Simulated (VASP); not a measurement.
# InSb3 in VASP: further runs, part 2 of 3

VASP 6.6.1. The steps go on from the part before.

## (4) Single point, PBEsol+D3(BJ) (atoms displaced along several vibrational modes)

File INCAR:

```
PREC = Accurate ; ENCUT = 500
EDIFF = 1E-6 ; ISMEAR = 0
SIGMA = 0.15 ; LREAL = F
LASPH = T ; NELM = 120
ALGO = Normal ; ISIF = 2
LWAVE = F ; LCHARG = F
GGA = PS ; IVDW = 12
NBANDS = 38 ; GGA_COMPAT = F
```

File KPOINTS:

```
regular mesh
0
Gamma
  8 6 6
```

File POSCAR:

```
InSb3
1.0
   -4.6518153976      0.0000000000      0.0000000000
    0.0000000000      4.6518153976      4.6518153976
    0.0000000000      4.6518153976     -4.6518153976
In Sb
2 6
Direct
    0.0000000000     -0.0332933383      0.0332933383
    0.0000000000      0.5332933383      0.4667066617
    0.5000000000      0.2373705220      0.7373705220
    0.5000000000      0.7626294780      0.2626294780
    0.0000000000      0.4656048260     -0.0343951740
    0.0000000000      0.0343951740      0.5343951740
    0.5000000000      0.2626294780      0.2373705220
    0.5000000000      0.7373705220      0.7626294780
```

Potentials or basis: VASP PAW PBE potentials, release 64 (In_d, Sb).

Command:

```bash
$ cat potpaw_PBE.64/In_d/POTCAR potpaw_PBE.64/Sb/POTCAR > POTCAR
$ mpirun -np 1 vasp_std > vasp.out
```

OUTCAR:

```text
PREC = Accurate
   ENCUT = 500
   EDIFF = 1E-6
   ISMEAR = 0
   LREAL = F
   LASPH = T
   NELM = 120
   ISIF = 2
   GGA = PS
   IVDW = 12
 IVDW          = 12

 ion  position               nearest neighbor table
   1  0.000  0.967  0.033-   4 3.08   4 3.08   8 3.29   8 3.29   6 3.31   5 3.31   7 3.32   7 3.32
                             5 3.33   6 3.33   3 3.52   3 3.52
   2  0.000  0.533  0.467-   4 3.08   4 3.08   7 3.29   7 3.29   6 3.31   5 3.31   8 3.32   8 3.32
                             5 3.33   6 3.33   3 3.52   3 3.52
   3  0.500  0.237  0.737-   6 3.00   6 3.00   5 3.15   5 3.15   7 3.29   8 3.29   7 3.29   8 3.29
                             1 3.52   2 3.52   1 3.52   2 3.52
   4  0.500  0.763  0.263-   1 3.08   2 3.08   1 3.08   2 3.08   8 3.29   7 3.29   7 3.29   8 3.29
                             6 3.44   6 3.44   5 3.61   5 3.61
   5  0.000  0.466  0.966-   3 3.15   3 3.15   8 3.22   7 3.22   7 3.22   8 3.22   1 3.31   2 3.31
                             1 3.33   2 3.33   4 3.61   4 3.61
   6  0.000  0.034  0.534-   3 3.00   3 3.00   1 3.31   2 3.31   2 3.33   1 3.33   8 3.39   7 3.39
                             7 3.39   8 3.39   4 3.44   4 3.44
   7  0.500  0.263  0.237-   5 3.22   5 3.22   3 3.29   3 3.29   4 3.29   4 3.29   2 3.29   2 3.29
                             1 3.32   1 3.32   6 3.39   6 3.39
   8  0.500  0.737  0.763-   5 3.22   5 3.22   3 3.29   4 3.29   3 3.29   4 3.29   1 3.29   1 3.29
                             2 3.32   2 3.32   6 3.39   6 3.39

  LATTYP: Found a simple tetragonal cell.
 ALAT       =     6.5786604249
 C/A-ratio  =     0.7071067812

  Lattice vectors:

 A1 = (   0.0000000000,   4.6518153976,   4.6518153976)
 A2 = (   0.0000000000,   4.6518153976,  -4.6518153976)
 A3 = (  -4.6518153976,   0.0000000000,   0.0000000000)

Analysis of symmetry for initial positions (statically):
=====================================================================
 Subroutine PRICEL returns:
 Original cell was already a primitive cell.

 Routine SETGRP: Setting up the symmetry group for a
 simple tetragonal supercell.

 Subroutine GETGRP returns: Found  4 space group operations
[... 159 lines left out ...]
   IVDW    =    12    specifies the selected vdW correction
   LEPSILON=     F    determine dielectric tensor
   LRPA    =     F    only Hartree local field effects (RPA)
 non-spin polarized calculation
 Gauss-broadening in eV      SIGMA  =   0.15
  energy-cutoff  :      500.00
  volume of cell :      201.32
 maximum number of plane-waves:      5138
 NGX is ok and might be reduce to    36

 number of electron      55.9999983 magnetization

 Free energy of the ion-electron system (eV)
  ---------------------------------------------------
  ext. energy  EPLUGINS =         0.00000000
  ---------------------------------------------------
  free energy    TOTEN  =       -31.98855845 eV

  energy without entropy =      -31.95275194  energy(sigma->0) =      -31.97065520

 E-fermi :   8.8923     XC(G=0): -10.6077

 val. band max:        8.8647996279   @ k =   0.1250   0.1667   0.1667
 cond. band min:       8.8982990773   @ k =   0.0000  -0.1667   0.1667
 fundamental gap:      0.0334994494
 Fermi energy:         8.8923014266

 k-point     1 :       0.0000    0.0000    0.0000
  band No.  band energies     occupation
      1      -5.6411      2.00000
      2      -5.6215      2.00000
      3      -5.6192      2.00000
      4      -5.6191      2.00000
      5      -5.5987      2.00000
      6      -5.5952      2.00000
[... 973 lines left out ...]
     37      11.9555      0.00000
     38      13.5184      0.00000

 [... further k-points ...]

------------------------ aborting loop because EDIFF is reached ----------------------------------------

 Edisp (eV)   -3.98804

 E8    (eV) :    -2.7708

  FORCE on cell =-STRESS in cart. coord.  units (eV):
  Direction    XX          YY          ZZ          XY          YZ          ZX
  --------------------------------------------------------------------------------------
  -------------------------------------------------------------------------------------
  Total       1.90895     0.60410    -0.74578     0.00000     0.00000     0.00000
  in kB      15.19178     4.80757    -5.93507     0.00000     0.00000     0.00000
  external pressure =        4.69 kB  Pullay stress =        0.00 kB

 VOLUME and BASIS-vectors are now :
 -----------------------------------------------------------------------------
  energy-cutoff  :      500.00
  volume of cell :      201.32
      direct lattice vectors                 reciprocal lattice vectors
    -4.651815398  0.000000000  0.000000000    -0.214969837  0.000000000  0.000000000
     0.000000000  4.651815398  4.651815398     0.000000000  0.107484919  0.107484919
     0.000000000  4.651815398 -4.651815398     0.000000000  0.107484919 -0.107484919

 POSITION                                       TOTAL-FORCE (eV/Angst)
 -----------------------------------------------------------------------------------
      0.00000      4.65182      4.34207         0.000000     -0.017452      0.131336
      0.00000      4.65182      0.30975         0.000000     -0.017452     -0.131336
     -2.32591      4.53432     -2.32591         0.000000      0.173440      0.000000
     -2.32591      4.76932      2.32591         0.000000      0.039961      0.000000
      0.00000      6.65772     -2.32591         0.000000      0.165891      0.000000
      0.00000      2.64591     -2.32591         0.000000     -0.334581      0.000000
     -2.32591      2.32591      0.11750         0.000000     -0.004903      0.018445
     -2.32591      6.97772     -0.11750         0.000000     -0.004903     -0.018445
 -----------------------------------------------------------------------------------
    total drift:                                0.000000     -0.000086     -0.000000

  FREE ENERGIE OF THE ION-ELECTRON SYSTEM (eV)
  ---------------------------------------------------
  free  energy   TOTEN  =       -35.9766004374 eV

  energy  without entropy=      -35.9407939242  energy(sigma->0) =      -35.95869718
```

stdout:

```text
POSCAR found type information on POSCAR InSb
 POSCAR found :  2 types and       8 ions
 scaLAPACK will be used
 -----------------------------------------------------------------------------
|                                                                             |
|                                                                             |
|     You enforced a specific xc type in the INCAR file but a different       |
|     I HOPE YOU KNOW WHAT YOU ARE DOING!                                     |
|                                                                             |
 -----------------------------------------------------------------------------

 LDA part: xc-table for (Slater+PW92), standard interpolation
 POSCAR, INCAR and KPOINTS ok, starting setup
 FFT: planning ... GRIDC
 FFT: planning ... GRID_SOFT
 FFT: planning ... GRID
 WAVECAR not read
 entering main loop
```

Wall time 7.7 min (1 thread of Oxide Virtual Turin-like, shared host); peak memory 0.49 GiB.

What came out:

| Quantity | Value |
| --- | --- |
| Free energy | -35.9766 eV |
| Pressure | 0.5 GPa |
| Largest force | 0.335 eV/Å |
| Band gap on the k mesh | zero (bands 28 and 29 overlap by 1.80 eV) |
| Dispersion energy per atom | -0.499 eV |

Forces on the atoms (eV/Å):
```
In   0.000 -0.017  0.131
In   0.000 -0.017 -0.131
Sb   0.000  0.173  0.000
Sb   0.000  0.040  0.000
Sb   0.000  0.166  0.000
Sb   0.000 -0.335  0.000
Sb   0.000 -0.005  0.018
Sb   0.000 -0.005 -0.018
```

Stress tensor (GPa, compression positive):
```
 1.52  0.00  0.00
 0.00  0.48  0.00
 0.00  0.00 -0.59
```

Levels at points of the mesh, in eV from the Fermi level:
```csv
k point,band 26,band 27,band 28,band 29,band 30,band 31
"(0.00, 0.00, 0.00)",-1.51,-1.16,-0.31,0.58,0.59,0.78
"(0.50, 0.00, 0.00)",-2.21,-1.54,-0.91,2.33,2.44,2.49
"(0.00, 0.50, 0.00)",-1.06,-0.92,-0.71,0.22,0.31,0.54
"(0.50, 0.50, 0.00)",-0.98,-0.20,-0.11,0.87,1.42,1.70
"(0.00, 0.50, 0.50)",-2.29,-1.76,-1.03,-0.98,-0.93,2.37
"(0.50, 0.50, 0.50)",-1.23,-1.18,-1.16,-1.08,-0.66,-0.39
```

Caveat: the cell differs from its parent crystal (atoms displaced along several vibrational modes); the PAW data sets were made with another functional, which shifts forces and pressure a little; spin-orbit coupling is left out, which moves the levels of the heavy elements.

(Part 2 of 3 ends here.)

The gap in the log of VASP goes by the Fermi energy; the results here count the filled bands.